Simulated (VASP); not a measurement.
# Ba (Fd-3m) in VASP: single point with PBE

Aim: the single point of Ba with PBE.

Everything below comes from runs of VASP 6.6.1. Logs are shortened: lines on timing, memory, paths and dates and some standing lists are left out, and cuts for length are marked.

**1. The cell of the first run**

Symmetry: Fd-3m, No. 227, cubic system. Conventional cell: a = 7.732 Å, b = 7.732 Å, c = 7.732 Å, α = 90.00°, β = 90.00°, γ = 90.00°. Ba (site symmetry -43m) has 4 Ba at 3.35 Å within 4.4 Å.

This isn't the form of Ba at room conditions, which is bcc.

**2. Single point, PBE**

Input file INCAR:

```
SYSTEM = Ba
PREC     = Accurate       ! precision mode
ENCUT    = 520            ! plane-wave cutoff, eV
EDIFF    = 1E-7           ! SCF threshold, eV
ISMEAR   = -1             ! smearing method
SIGMA    = 0.06122561905347299 ! smearing width, eV
LREAL    = .False.        ! projectors in reciprocal space
LASPH    = .True.         ! aspherical terms in the spheres
NELM     = 60             ! most SCF steps
ALGO     = Normal         ! electronic algorithm
ISIF     = 2              ! what is computed and relaxed
LWAVE    = .False.        ! write WAVECAR
LCHARG   = .False.        ! write CHGCAR
GGA      = PE             ! functional
NBANDS   = 17             ! bands
```

Input file KPOINTS:

```
Automatic mesh
0
Gamma
  25 25 25
  0 0 0
```

Input file POSCAR:

```
Ba
1.0
    0.0000000000      3.8657794663      3.8657794663
    3.8657794663      0.0000000000      3.8657794663
    3.8657794663      3.8657794663      0.0000000000
Ba
2
Direct
    0.0000000000      0.0000000000      0.0000000000
    0.2500000000      0.2500000000      0.2500000000
```

Potentials or basis: VASP PAW PBE potentials, release 64 (Ba_sv).

Started as:

```
cat potpaw_PBE.64/Ba_sv/POTCAR > POTCAR
mpirun -np 1 vasp_std > vasp.out
```

OUTCAR:

```text
SYSTEM = Ba
   PREC = Accurate
   ENCUT = 520
   EDIFF = 1E-7
   ISMEAR = -1
   LREAL = .False.
   LASPH = .True.
   NELM = 60
   ISIF = 2
   GGA = PE

 ion  position               nearest neighbor table
   1  0.000  0.000  0.000-   2 3.35   2 3.35   2 3.35   2 3.35
   2  0.250  0.250  0.250-   1 3.35   1 3.35   1 3.35   1 3.35

  LATTYP: Found a face centered cubic cell.
 ALAT       =     7.7315589326

  Lattice vectors:

 A1 = (   0.0000000000,   3.8657794663,   3.8657794663)
 A2 = (   3.8657794663,   0.0000000000,   3.8657794663)
 A3 = (   3.8657794663,   3.8657794663,   0.0000000000)

Analysis of symmetry for initial positions (statically):
=====================================================================
 Subroutine PRICEL returns:
 Original cell was already a primitive cell.

 Routine SETGRP: Setting up the symmetry group for a
 face centered cubic supercell.

 Subroutine GETGRP returns: Found 48 space group operations
 (whereof 24 operations were pure point group operations)
 out of a pool of 48 trial point group operations.

The static configuration has the point symmetry T_d .
 The point group associated with its full space group is O_h .

Analysis of symmetry for dynamics (positions and initial velocities):
=====================================================================
 Subroutine PRICEL returns:
 Original cell was already a primitive cell.

 Routine SETGRP: Setting up the symmetry group for a
 face centered cubic supercell.

 Subroutine GETGRP returns: Found 48 space group operations
 (whereof 24 operations were pure point group operations)
 out of a pool of 48 trial point group operations.

The dynamic configuration has the point symmetry T_d .
 The point group associated with its full space group is O_h .

 Subroutine INISYM returns: Found 48 space group operations
 (whereof 24 operations are pure point group operations),
 and found     1 'primitive' translations

----------------------------------------------------------------------------------------

                                     Primitive cell

  volume of cell :     115.5424

  direct lattice vectors                    reciprocal lattice vectors
     0.000000000  3.865779466  3.865779466    -0.129340022  0.129340022  0.129340022
     3.865779466  0.000000000  3.865779466     0.129340022 -0.129340022  0.129340022
     3.865779466  3.865779466  0.000000000     0.129340022  0.129340022 -0.129340022

  length of vectors
     5.467037750  5.467037750  5.467037750     0.224023489  0.224023489  0.224023489

  position of ions in fractional coordinates (direct lattice)
     0.000000000  0.000000000  0.000000000
     0.250000000  0.250000000  0.250000000

  ion indices of the primitive-cell ions
   primitive index   ion index
                 1           1
                 2           2

----------------------------------------------------------------------------------------

 KPOINTS: Automatic mesh

Automatic generation of k-mesh.
 Grid dimensions read from file:
 generate k-points for:   25   25   25

 Generating k-lattice:

  Cartesian coordinates                     Fractional coordinates (reciprocal lattice)
    -0.005173601  0.005173601  0.005173601     0.040000000  0.000000000  0.000000000
     0.005173601 -0.005173601  0.005173601     0.000000000  0.040000000  0.000000000
     0.005173601  0.005173601 -0.005173601     0.000000000  0.000000000  0.040000000

  Length of vectors
     0.008960940  0.008960940  0.008960940

  Shift w.r.t. Gamma in fractional coordinates (k-lattice)
     0.000000000  0.000000000  0.000000000

 Subroutine IBZKPT returns following result:
 ===========================================

 Found    455 irreducible k-points:

 Following reciprocal coordinates:
            Coordinates               Weight
  0.000000  0.000000  0.000000      1.000000
  0.040000  0.000000  0.000000      8.000000
  0.080000  0.000000  0.000000      8.000000
  0.120000  0.000000  0.000000      8.000000
  0.160000  0.000000  0.000000      8.000000
  0.200000  0.000000  0.000000      8.000000
[... 16 lines left out ...]
  0.400000  0.040000  0.000000     24.000000
  0.440000  0.040000  0.000000     24.000000
 [... further k-points ...]
   k-points           NKPTS =    455   k-points in BZ     NKDIM =    455   number of bands    NBANDS=     17
   number of dos      NEDOS =    301   number of ions     NIONS =      2
   total plane-waves  NPLWV =  74088
   dimension x,y,z NGX =    42 NGY =   42 NGZ =   42
   dimension x,y,z NGXF=    84 NGYF=   84 NGZF=   84
   ions per type =               2
   NGX,Y,Z   is equivalent  to a cutoff of  12.77, 12.77, 12.77 a.u.
   NGXF,Y,Z  is equivalent  to a cutoff of  25.54, 25.54, 25.54 a.u.
 SYSTEM =  Ba
   PREC   = accura    normal or accurate (medium, high low for compatibility)
   ISTART =      0    job   : 0-new  1-cont  2-samecut
   ICHARG =      2    charge: 1-file 2-atom 10-const
   ISPIN  =      1    spin polarized calculation?
   LNONCOLLINEAR =      F non collinear calculations
   LSORBIT =      F    spin-orbit coupling
   LASPH  =      T    aspherical Exc in radial PAW
   ENCUT  =  520.0 eV  38.22 Ry    6.18 a.u.  10.17 10.17 10.17*2*pi/ulx,y,z
   NELM   =     60;   NELMIN=  2; NELMDL= -5     # of ELM steps
   EDIFF  = 0.1E-06   stopping-criterion for ELM
   LREAL  =      F    real-space projection
   EDIFFG = 0.1E-05   stopping-criterion for IOM
   NSW    =      0    number of steps for IOM
   IBRION =     -1    ionic relax: 0-MD 1-quasi-New 2-CG
   NFREE  =      0    steps in history (QN), initial steepest desc. (CG)
   ISIF   =      2    stress and relaxation
   ISYM   =      2    0-nonsym 1-usesym 2-fastsym
   POTIM  = 0.5000    time-step for ionic-motion
   TEBEG  =    0.0;   TEEND  =   0.0 temperature during run
   PSTRESS=    0.0 pullay stress
   NELECT =      20.0000    total number of electrons
   NUPDOWN=      -1.0000    fix difference up-down
   EMIN   =  10.00;   EMAX   =-10.00  energy-range for DOS
   EFERMI =   0.00;   METHOD = LEGACY
   ISMEAR =    -1;   SIGMA  =   0.06  broadening in eV -4-tet -1-fermi 0-gaus
   EFERMI_NEDOS =   21; number of points for ismear=-14 and -15
   IALGO  =     38    algorithm
   IMIX   =      4    mixing-type and parameters
     AMIX     =   0.40;   BMIX     =  1.00
     AMIX_MAG =   1.60;   BMIX_MAG =  1.00
  volume/ion in A,a.u.               =      57.77       389.86
  Fermi-wavevector in a.u.,A,eV,Ry     =   0.912370  1.724130 11.325753  0.832419
  Thomas-Fermi vector in A             =   2.036758
   LORBIT       =      0    0 simple, 1 ext, 2 COOP (PROOUT), +10 PAW based schemes
   GGA     = PE    functional components
   LHFCALC =     F    Hartree Fock is set to
   AEXX    =    0.0000 exact exchange contribution
   IVDW    =     0    specifies the selected vdW correction
   LEPSILON=     F    determine dielectric tensor
   LRPA    =     F    only Hartree local field effects (RPA)
 non-spin polarized calculation
  energy-cutoff  :      520.00
  volume of cell :      115.54
 maximum number of plane-waves:      3132
 NGX is ok and might be reduce to    42

 number of electron      20.0000001 magnetization

 Free energy of the ion-electron system (eV)
  ---------------------------------------------------
  ext. energy  EPLUGINS =         0.00000000
  ---------------------------------------------------
  free energy    TOTEN  =        -1.85730284 eV

  energy without entropy =       -1.83536562  energy(sigma->0) =       -1.84633423

 E-fermi :   1.6634     XC(G=0):  -7.5640

 val. band max:        1.6592650341   @ k =   0.1200   0.0400   0.0000
 cond. band min:       1.6637813186   @ k =   0.4400   0.0400   0.0000
 fundamental gap:      0.0045162845
 Fermi energy:         1.6633991182

 k-point     1 :       0.0000    0.0000    0.0000
  band No.  band energies     occupation
      1     -27.7873      2.00000
      2     -27.1363      2.00000
      3     -13.3132      2.00000
      4     -13.3132      2.00000
      5     -13.3132      2.00000
      6     -12.1881      2.00000
[... 9 lines left out ...]
     16       4.4585      0.00000
     17       4.4585      0.00000

 k-point     2 :       0.0400    0.0000    0.0000
  band No.  band energies     occupation
      1     -27.7855      2.00000
      2     -27.1383      2.00000
      3     -13.3157      2.00000
      4     -13.3157      2.00000
      5     -13.3134      2.00000
      6     -12.1875      2.00000
[... 9 lines left out ...]
     16       4.4495      0.00000
     17       4.4495      0.00000

 k-point     3 :       0.0800    0.0000    0.0000
  band No.  band energies     occupation
      1     -27.7801      2.00000
      2     -27.1444      2.00000
      3     -13.3231      2.00000
      4     -13.3231      2.00000
      5     -13.3141      2.00000
      6     -12.1859      2.00000
[... 9 lines left out ...]
     16       4.4254      0.00000
     17       4.4254      0.00000

 k-point     4 :       0.1200    0.0000    0.0000
  band No.  band energies     occupation
      1     -27.7713      2.00000
      2     -27.1544      2.00000
      3     -13.3347      2.00000
      4     -13.3347      2.00000
      5     -13.3153      2.00000
      6     -12.1831      2.00000
[... 9 lines left out ...]
     16       4.3954      0.00000
     17       4.3954      0.00000

 k-point     5 :       0.1600    0.0000    0.0000
  band No.  band energies     occupation
      1     -27.7593      2.00000
      2     -27.1679      2.00000
      3     -13.3495      2.00000
      4     -13.3495      2.00000
      5     -13.3171      2.00000
      6     -12.1790      2.00000
[... 9 lines left out ...]
     16       4.3773      0.00000
     17       4.3773      0.00000

 k-point     6 :       0.2000    0.0000    0.0000
  band No.  band energies     occupation
      1     -27.7445      2.00000
      2     -27.1844      2.00000
      3     -13.3663      2.00000
      4     -13.3663      2.00000
      5     -13.3196      2.00000
      6     -12.1737      2.00000
[... 9 lines left out ...]
     16       4.3973      0.00000
     17       4.3973      0.00000

 k-point     7 :       0.2400    0.0000    0.0000
  band No.  band energies     occupation
      1     -27.7273      2.00000
      2     -27.2035      2.00000
      3     -13.3840      2.00000
      4     -13.3840      2.00000
      5     -13.3228      2.00000
      6     -12.1672      2.00000
[... 9 lines left out ...]
     16       4.4780      0.00000
     17       4.4780      0.00000

 k-point     8 :       0.2800    0.0000    0.0000
  band No.  band energies     occupation
      1     -27.7085      2.00000
      2     -27.2242      2.00000
      3     -13.4013      2.00000
      4     -13.4013      2.00000
      5     -13.3264      2.00000
      6     -12.1599      2.00000
[... 9 lines left out ...]
     16       4.6205      0.00000
     17       4.6205      0.00000
[... 203 lines left out ...]
      1     -27.7317      2.00000
      2     -27.1986      2.00000
      3     -13.3888      2.00000
      4     -13.3843      2.00000
      5     -13.3062      2.00000
      6     -12.1865      2.00000
[... 9 lines left out ...]
     16       4.3758      0.00000
     17       4.4783      0.00000

 k-point    20 :       0.2800    0.0400    0.0000
  band No.  band energies     occupation
      1     -27.7134      2.00000
      2     -27.2189      2.00000
      3     -13.4060      2.00000
      4     -13.4027      2.00000
      5     -13.3083      2.00000
      6     -12.1805      2.00000
[... 9 lines left out ...]
     16       4.4854      0.00000
     17       4.6124      0.00000

 k-point    21 :       0.3200    0.0400    0.0000
  band No.  band energies     occupation
      1     -27.6940      2.00000
      2     -27.2401      2.00000
      3     -13.4218      2.00000
      4     -13.4206      2.00000
      5     -13.3109      2.00000
      6     -12.1740      2.00000
[... 9 lines left out ...]
     16       4.6496      0.00000
     17       4.7953      0.00000

 k-point    22 :       0.3600    0.0400    0.0000
  band No.  band energies     occupation
      1     -27.6746      2.00000
      2     -27.2612      2.00000
      3     -13.4367      2.00000
      4     -13.4353      2.00000
      5     -13.3136      2.00000
      6     -12.1674      2.00000
[... 9 lines left out ...]
     16       4.8443      0.00000
     17       5.0048      0.00000

 k-point    23 :       0.4000    0.0400    0.0000
  band No.  band energies     occupation
      1     -27.6567      2.00000
      2     -27.2805      2.00000
      3     -13.4505      2.00000
      4     -13.4458      2.00000
      5     -13.3163      2.00000
      6     -12.1614      2.00000
[... 9 lines left out ...]
     16       5.0492      0.00000
     17       5.2159      0.00000

 k-point    24 :       0.4400    0.0400    0.0000
  band No.  band energies     occupation
      1     -27.6421      2.00000
      2     -27.2962      2.00000
      3     -13.4610      2.00000
      4     -13.4529      2.00000
      5     -13.3184      2.00000
      6     -12.1565      2.00000
[... 9 lines left out ...]
     16       5.2461      0.00000
     17       5.3958      0.00000

 [... further k-points ...]

------------------------ aborting loop because EDIFF is reached ----------------------------------------

  FORCE on cell =-STRESS in cart. coord.  units (eV):
  Direction    XX          YY          ZZ          XY          YZ          ZX
  --------------------------------------------------------------------------------------
  -------------------------------------------------------------------------------------
  Total        0.1528696      0.1528696      0.1528696      0.0000000      0.0000000      0.0000000
  in kB        2.1197791      2.1197791      2.1197791      0.0000000      0.0000000      0.0000000
  external PRESSURE =       2.1197791 kB  Pullay stress =       0.0000000 kB

 VOLUME and BASIS-vectors are now :
 -----------------------------------------------------------------------------
  energy-cutoff  :      520.00
  volume of cell :      115.54
      direct lattice vectors                 reciprocal lattice vectors
     0.000000000  3.865779466  3.865779466    -0.129340022  0.129340022  0.129340022
     3.865779466  0.000000000  3.865779466     0.129340022 -0.129340022  0.129340022
     3.865779466  3.865779466  0.000000000     0.129340022  0.129340022 -0.129340022

 POSITION                                       TOTAL-FORCE (eV/Angst)
 -----------------------------------------------------------------------------------
      0.00000      0.00000      0.00000        -0.000000      0.000000      0.000000
      1.93289      1.93289      1.93289         0.000000     -0.000000     -0.000000
 -----------------------------------------------------------------------------------
    total drift:                               -0.000000     -0.000000     -0.000000

  FREE ENERGIE OF THE ION-ELECTRON SYSTEM (eV)
  ---------------------------------------------------
  free  energy   TOTEN  =        -1.8573028419 eV

  energy  without entropy=       -1.8353656159  energy(sigma->0) =       -1.84633423
```

Run time: 27 min. Hardware: 1 thread of Intel Xeon 8259CL, shared host; peak memory 0.84 GiB.

What came out:

- Free energy: -1.8573 eV
- Pressure: 0.2 GPa
- Band gap on the k mesh: zero (bands 10 and 11 overlap by 0.19 eV)

Levels at points of the mesh, in eV from the Fermi level:
```
           k point  band 6  band 7  band 8  band 9  band 10  band 11  band 12  band 13  band 14  band 15
(0.00, 0.00, 0.00)  -13.85  -13.85  -13.85   -2.14     0.15     0.15     1.22     1.22     1.22     2.80
```

Caveat: spin-orbit coupling is left out, which moves the levels of the heavy elements.
